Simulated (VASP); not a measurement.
# BiSe4 (I4/mmm) in VASP: further runs

The runs below take BiSe4 through single point, with PBE.

Program: VASP 6.6.1. These are calculated values, not measurements. Logs are shortened: lines on timing, memory, paths and dates and some standing lists are left out, and cuts for length are marked.

## 1. The cell of the first run

It takes space group I4/mmm (No. 139, tetragonal). The conventional cell has a = 8.487 Å, b = 8.487 Å, c = 4.347 Å, α = 90.00°, β = 90.00°, γ = 90.00°. Within 3.8 Å of Bi (site symmetry 4/mmm) lie 4 Se at 2.87 Å. Within 3.6 Å of Se (site symmetry m2m) lie 5 Se at 2.75 to 2.92 Å and 1 Bi at 2.87 Å.

The cell was generated, and may not be a known phase.

## 2. Single point, PBE

Input file INCAR:

```
ALGO     = Normal         # electronic algorithm
EDIFF    = 1E-6           # SCF threshold, eV
ENCUT    = 500            # plane-wave cutoff, eV
GGA      = PE             # functional
GGA_COMPAT= F            
ISIF     = 2              # what is computed and relaxed
ISMEAR   = 0              # smearing method
LASPH    = T              # aspherical terms in the spheres
LCHARG   = T              # write CHGCAR
LELF     = T              # ELF
LREAL    = F              # projectors in reciprocal space
LVHAR    = T            
LWAVE    = F              # write WAVECAR
NBANDS   = 28             # bands
NELM     = 120            # most SCF steps
PREC     = Accurate       # precision mode
SIGMA    = 0.2            # smearing width, eV
```

Input file KPOINTS:

```
k-points
0
Gamma
  4 4 4
```

Input file POSCAR:

```
BiSe4
1.0
   -4.2434270006      4.2434270006      2.1735150442
    4.2434270006     -4.2434270006      2.1735150442
    4.2434270006      4.2434270006     -2.1735150442
Bi Se
1 4
Direct
    0.0000000000      0.0000000000      0.0000000000
    0.0000000000      0.6622942297      0.6622942297
    0.0000000000      0.3377057703      0.3377057703
    0.6622942297      0.0000000000      0.6622942297
    0.3377057703      0.0000000000      0.3377057703
```

Potentials or basis: VASP PAW PBE potentials, release 64 (Bi_d, Se).

Started as:

```sh
> cat potpaw_PBE.64/Bi_d/POTCAR potpaw_PBE.64/Se/POTCAR > POTCAR
> mpirun -np 1 vasp_std > vasp.out
```

OUTCAR:

```text
EDIFF = 1E-6
   ENCUT = 500
   GGA = PE
   ISIF = 2
   ISMEAR = 0
   LASPH = T
   LREAL = F
   NELM = 120
   PREC = Accurate

 ion  position               nearest neighbor table
   1  0.000  0.000  0.000-   2 2.87   3 2.87   4 2.87   5 2.87
   2  0.000  0.662  0.662-   3 2.75   1 2.87
   3  0.000  0.338  0.338-   2 2.75   1 2.87
   4  0.662  0.000  0.662-   5 2.75   1 2.87
   5  0.338  0.000  0.338-   4 2.75   1 2.87

  LATTYP: Found a body centered tetragonal cell.
 ALAT       =     8.4868540012
 C/A-ratio  =     0.5122074785

  Lattice vectors:

 A1 = (  -4.2434270006,   4.2434270006,   2.1735150442)
 A2 = (   4.2434270006,  -4.2434270006,   2.1735150442)
 A3 = (   4.2434270006,   4.2434270006,  -2.1735150442)

Analysis of symmetry for initial positions (statically):
=====================================================================
 Subroutine PRICEL returns:
 Original cell was already a primitive cell.

 Routine SETGRP: Setting up the symmetry group for a
 body centered tetragonal supercell.

 Subroutine GETGRP returns: Found 16 space group operations
 (whereof 16 operations were pure point group operations)
 out of a pool of 16 trial point group operations.

The static configuration has the point symmetry D_4h.

Analysis of symmetry for dynamics (positions and initial velocities):
=====================================================================
 Subroutine PRICEL returns:
 Original cell was already a primitive cell.

 Routine SETGRP: Setting up the symmetry group for a
 body centered tetragonal supercell.

 Subroutine GETGRP returns: Found 16 space group operations
 (whereof 16 operations were pure point group operations)
 out of a pool of 16 trial point group operations.

The dynamic configuration has the point symmetry D_4h.

 Subroutine INISYM returns: Found 16 space group operations
 (whereof 16 operations are pure point group operations),
 and found     1 'primitive' translations

----------------------------------------------------------------------------------------

                                     Primitive cell

  volume of cell :     156.5511

  direct lattice vectors                    reciprocal lattice vectors
    -4.243427001  4.243427001  2.173515044     0.000000000  0.117829292  0.230042116
     4.243427001 -4.243427001  2.173515044     0.117829292  0.000000000  0.230042116
     4.243427001  4.243427001 -2.173515044     0.117829292  0.117829292  0.000000000

  length of vectors
     6.382594540  6.382594540  6.382594540     0.258462990  0.258462990  0.166635783

  position of ions in fractional coordinates (direct lattice)
     0.000000000  0.000000000  0.000000000
     0.000000000  0.662294230  0.662294230
     0.000000000  0.337705770  0.337705770
     0.662294230  0.000000000  0.662294230
     0.337705770  0.000000000  0.337705770

  ion indices of the primitive-cell ions
   primitive index   ion index
                 1           1
                 2           2
                 3           3
                 4           4
                 5           5

----------------------------------------------------------------------------------------

 KPOINTS: k-points

Automatic generation of k-mesh.
 Grid dimensions read from file:
 generate k-points for:    4    4    4

 Generating k-lattice:

  Cartesian coordinates                     Fractional coordinates (reciprocal lattice)
     0.000000000  0.029457323  0.057510529     0.250000000  0.000000000  0.000000000
     0.029457323  0.000000000  0.057510529     0.000000000  0.250000000  0.000000000
     0.029457323  0.029457323  0.000000000     0.000000000  0.000000000  0.250000000

  Length of vectors
     0.064615748  0.064615748  0.041658946

  Shift w.r.t. Gamma in fractional coordinates (k-lattice)
     0.000000000  0.000000000  0.000000000

 Subroutine IBZKPT returns following result:
 ===========================================

 Found     13 irreducible k-points:

 Following reciprocal coordinates:
            Coordinates               Weight
  0.000000  0.000000  0.000000      1.000000
  0.250000  0.000000  0.000000      8.000000
  0.500000  0.000000  0.000000      4.000000
  0.250000  0.250000  0.000000      8.000000
  0.500000  0.250000  0.000000     16.000000
 -0.250000  0.250000  0.000000      4.000000
  0.500000  0.500000  0.000000      2.000000
  0.250000  0.250000  0.250000      2.000000
 -0.250000  0.250000  0.250000      4.000000
  0.500000  0.500000  0.250000      4.000000
 -0.250000  0.500000  0.250000      8.000000
 -0.250000 -0.250000  0.250000      2.000000
  0.500000  0.500000  0.500000      1.000000
   k-points           NKPTS =     13   k-points in BZ     NKDIM =     13   number of bands    NBANDS=     28
   number of dos      NEDOS =    301   number of ions     NIONS =      5
   total plane-waves  NPLWV = 110592
   dimension x,y,z NGX =    48 NGY =   48 NGZ =   48
   dimension x,y,z NGXF=    96 NGYF=   96 NGZF=   96
   ions per type =               1   4
   NGX,Y,Z   is equivalent  to a cutoff of  12.50, 12.50, 12.50 a.u.
   NGXF,Y,Z  is equivalent  to a cutoff of  25.00, 25.00, 25.00 a.u.
 SYSTEM =  unknown system
   PREC   = accura    normal or accurate (medium, high low for compatibility)
   ISTART =      0    job   : 0-new  1-cont  2-samecut
   ICHARG =      2    charge: 1-file 2-atom 10-const
   ISPIN  =      1    spin polarized calculation?
   LNONCOLLINEAR =      F non collinear calculations
   LSORBIT =      F    spin-orbit coupling
   LASPH  =      T    aspherical Exc in radial PAW
   ENCUT  =  500.0 eV  36.75 Ry    6.06 a.u.  11.64 11.64 11.64*2*pi/ulx,y,z
   NELM   =    120;   NELMIN=  2; NELMDL= -5     # of ELM steps
   EDIFF  = 0.1E-05   stopping-criterion for ELM
   LREAL  =      F    real-space projection
[... 7 lines left out ...]
   TEBEG  =    0.0;   TEEND  =   0.0 temperature during run
   PSTRESS=    0.0 pullay stress
   NELECT =      39.0000    total number of electrons
   NUPDOWN=      -1.0000    fix difference up-down
   EMIN   =  10.00;   EMAX   =-10.00  energy-range for DOS
   EFERMI =   0.00;   METHOD = LEGACY
   ISMEAR =     0;   SIGMA  =   0.20  broadening in eV -4-tet -1-fermi 0-gaus
   EFERMI_NEDOS =   21; number of points for ismear=-14 and -15
   IALGO  =     38    algorithm
   IMIX   =      4    mixing-type and parameters
     AMIX     =   0.40;   BMIX     =  1.00
     AMIX_MAG =   1.60;   BMIX_MAG =  1.00
  volume/ion in A,a.u.               =      31.31       211.29
  Fermi-wavevector in a.u.,A,eV,Ry     =   1.030096  1.946599 14.437109  1.061098
  Thomas-Fermi vector in A             =   2.164177
   LORBIT       =      0    0 simple, 1 ext, 2 COOP (PROOUT), +10 PAW based schemes
   GGA     = PE    functional components
   LHFCALC =     F    Hartree Fock is set to
   AEXX    =    0.0000 exact exchange contribution
   IVDW    =     0    specifies the selected vdW correction
   LEPSILON=     F    determine dielectric tensor
   LRPA    =     F    only Hartree local field effects (RPA)
 non-spin polarized calculation
 Gauss-broadening in eV      SIGMA  =   0.20
  energy-cutoff  :      500.00
  volume of cell :      156.55
 maximum number of plane-waves:      3996
 NGX is ok and might be reduce to    48

 number of electron      39.0000007 magnetization

 Free energy of the ion-electron system (eV)
  ---------------------------------------------------
  ext. energy  EPLUGINS =         0.00000000
  ---------------------------------------------------
  free energy    TOTEN  =       -15.73844489 eV

  energy without entropy =      -15.66432188  energy(sigma->0) =      -15.70138339

 E-fermi :   2.9722     XC(G=0):  -8.5865

 val. band max:        2.9274632875   @ k =   0.5000   0.2500   0.0000
 cond. band min:       3.0047608250   @ k =   0.5000   0.2500   0.0000
 fundamental gap:      0.0772975375
 Fermi energy:         2.9722279922

 k-point     1 :       0.0000    0.0000    0.0000
  band No.  band energies     occupation
      1     -19.8188      2.00000
      2     -19.7955      2.00000
      3     -19.7735      2.00000
      4     -19.7693      2.00000
      5     -19.7693      2.00000
      6     -12.2833      2.00000
[... 20 lines left out ...]
     27       9.9729      0.00000
     28      10.2882      0.00000

 k-point     2 :       0.2500    0.0000    0.0000
  band No.  band energies     occupation
      1     -19.8188      2.00000
      2     -19.7894      2.00000
      3     -19.7734      2.00000
      4     -19.7709      2.00000
      5     -19.7709      2.00000
      6     -11.8931      2.00000
[... 20 lines left out ...]
     27       9.1197      0.00000
     28       9.7857      0.00000

 k-point     3 :       0.5000    0.0000    0.0000
  band No.  band energies     occupation
      1     -19.8188      2.00000
      2     -19.7832      2.00000
      3     -19.7732      2.00000
      4     -19.7724      2.00000
      5     -19.7724      2.00000
      6     -10.8704      2.00000
[... 20 lines left out ...]
     27       9.0465      0.00000
     28       9.9681      0.00000

 k-point     4 :       0.2500    0.2500    0.0000
  band No.  band energies     occupation
      1     -19.8188      2.00000
      2     -19.7832      2.00000
      3     -19.7732      2.00000
      4     -19.7724      2.00000
      5     -19.7724      2.00000
      6     -10.9090      2.00000
[... 237 lines left out ...]
     27       9.1149      0.00000
     28       9.3792      0.00000

 k-point    12 :      -0.2500   -0.2500    0.2500
  band No.  band energies     occupation
      1     -19.8189      2.00000
      2     -19.7832      2.00000
      3     -19.7732      2.00000
      4     -19.7724      2.00000
      5     -19.7724      2.00000
      6     -11.0124      2.00000
[... 20 lines left out ...]
     27       8.6716      0.00000
     28       9.6116      0.00000

 k-point    13 :       0.5000    0.5000    0.5000
  band No.  band energies     occupation
      1     -19.8198      2.00000
      2     -19.7951      2.00000
      3     -19.7733      2.00000
      4     -19.7693      2.00000
      5     -19.7693      2.00000
      6     -12.0283      2.00000
[... 20 lines left out ...]
     27       9.2002      0.00000
     28       9.2002      0.00000

------------------------ aborting loop because EDIFF is reached ----------------------------------------

  FORCE on cell =-STRESS in cart. coord.  units (eV):
  Direction    XX          YY          ZZ          XY          YZ          ZX
  --------------------------------------------------------------------------------------
  -------------------------------------------------------------------------------------
  Total        0.5711520      0.5711520     -0.1603705      0.0000000      0.0000000     -0.0000000
  in kB        5.8452917      5.8452917     -1.6412663      0.0000000      0.0000000     -0.0000000
  external PRESSURE =       3.3497724 kB  Pullay stress =       0.0000000 kB

 VOLUME and BASIS-vectors are now :
 -----------------------------------------------------------------------------
  energy-cutoff  :      500.00
  volume of cell :      156.55
      direct lattice vectors                 reciprocal lattice vectors
    -4.243427001  4.243427001  2.173515044     0.000000000  0.117829292  0.230042116
     4.243427001 -4.243427001  2.173515044     0.117829292  0.000000000  0.230042116
     4.243427001  4.243427001 -2.173515044     0.117829292  0.117829292  0.000000000

 POSITION                                       TOTAL-FORCE (eV/Angst)
 -----------------------------------------------------------------------------------
      0.00000      0.00000      0.00000        -0.000000      0.000000      0.000000
      5.62079      0.00000      0.00000         0.067028      0.000000      0.000000
      2.86606      0.00000      0.00000        -0.067028      0.000000     -0.000000
      0.00000      5.62079      0.00000         0.000000      0.067028      0.000000
      0.00000      2.86606      0.00000        -0.000000     -0.067028     -0.000000
 -----------------------------------------------------------------------------------
    total drift:                                0.000000      0.000000     -0.000000

  FREE ENERGIE OF THE ION-ELECTRON SYSTEM (eV)
  ---------------------------------------------------
  free  energy   TOTEN  =       -15.7384448922 eV

  energy  without entropy=      -15.6643218849  energy(sigma->0) =      -15.70138339
```

Run time: 54 s. Hardware: 1 thread of Intel Xeon 8481C, shared host; peak memory 0.33 GiB.

What came out:

| Item | Value |
| --- | --- |
| Free energy | -15.7384 eV |
| Pressure | 0.3 GPa |
| Largest force | 0.067 eV/Å |
| Band gap on the k mesh | zero (an odd number of electrons rules out a gap without spin polarisation) |

Forces on the atoms (eV/Å):
```
Bi   0.000  0.000  0.000
Se   0.067  0.000  0.000
Se  -0.067  0.000  0.000
Se   0.000  0.067  0.000
Se   0.000 -0.067  0.000
```

Stress tensor (GPa, compression positive):
```
 0.58  0.00  0.00
 0.00  0.58  0.00
 0.00  0.00 -0.16
```

Caveat: the k points lie up to 0.41 Å⁻¹ apart, too coarse for converged energies and pressures of a metal; spin-orbit coupling is left out, which moves the levels of the heavy elements; an odd number of electrons without spin polarisation forces a metal; a magnetic or distorted state may lie lower.

## 3. Single point, PBE

This run uses another cell than the first one, of 25.85 Å³/atom.

Input file INCAR:

```
SYSTEM = BiSe4
PREC = Accurate
ENCUT = 500
EDIFF = 1E-6
ISMEAR = 0
SIGMA = 0.2
LREAL = .False.
LASPH = .True.
NELM = 120
ALGO = Normal
ISIF = 2
LWAVE = .False.
LCHARG = .False.
GGA = PE
NBANDS = 28
GGA_COMPAT = .False.
```

Input file KPOINTS:

```
Automatic mesh
0
Gamma
  5 5 5
  0 0 0
```

Input file POSCAR:

```
BiSe4
1.0
   -1.9429619088      1.9429619088      8.5605614430
    1.9429619088     -1.9429619088      8.5605614430
    1.9429619088      1.9429619088     -8.5605614430
Bi Se
1 4
Direct
    0.0000000000      0.0000000000      0.0000000000
    0.7500000000      0.2500000000      0.5000000000
    0.2500000000      0.7500000000      0.5000000000
    0.4194310252      0.4194310252      0.0000000000
    0.5805689748      0.5805689748      0.0000000000
```

Potentials or basis: VASP PAW PBE potentials, release 64 (Bi_d, Se).

Started as:

```sh
> cat potpaw_PBE.64/Bi_d/POTCAR potpaw_PBE.64/Se/POTCAR > POTCAR
> mpirun -np 1 vasp_std > vasp.out
```

Wall time 5.7 min (1 thread of Intel Xeon 8481C, shared host); peak memory 0.65 GiB.

Results (log left out):

```yaml
Free_energy: -17.2353 eV
Pressure: 0.1 GPa
Largest_force: 0.020 eV/Å
Band_gap_on_the_k_mesh: zero (an odd number of electrons rules out a gap without spin polarisation)
```

Forces in eV/Å, atoms in the order of the input:
```
Bi   0.000  0.000  0.000
Se   0.000  0.000  0.000
Se   0.000  0.000  0.000
Se   0.000  0.000 -0.020
Se   0.000  0.000  0.020
```

Stress tensor (GPa, compression positive):
```
-0.07  0.00  0.00
 0.00 -0.07  0.00
 0.00  0.00  0.30
```

Levels at points of the mesh, in eV from the Fermi level:
```csv
k point,band 15,band 16,band 17,band 18,band 19,band 20,band 21,band 22,band 23,band 24
"(0.00, 0.00, 0.00)",-3.61,-3.61,-1.02,-1.02,-0.79,0.47,1.59,2.98,2.98,3.58
```

Caveat: spin-orbit coupling is left out, which moves the levels of the heavy elements; an odd number of electrons without spin polarisation forces a metal; a magnetic or distorted state may lie lower.

The gap in the log of VASP goes by the Fermi energy; the results here count the filled bands.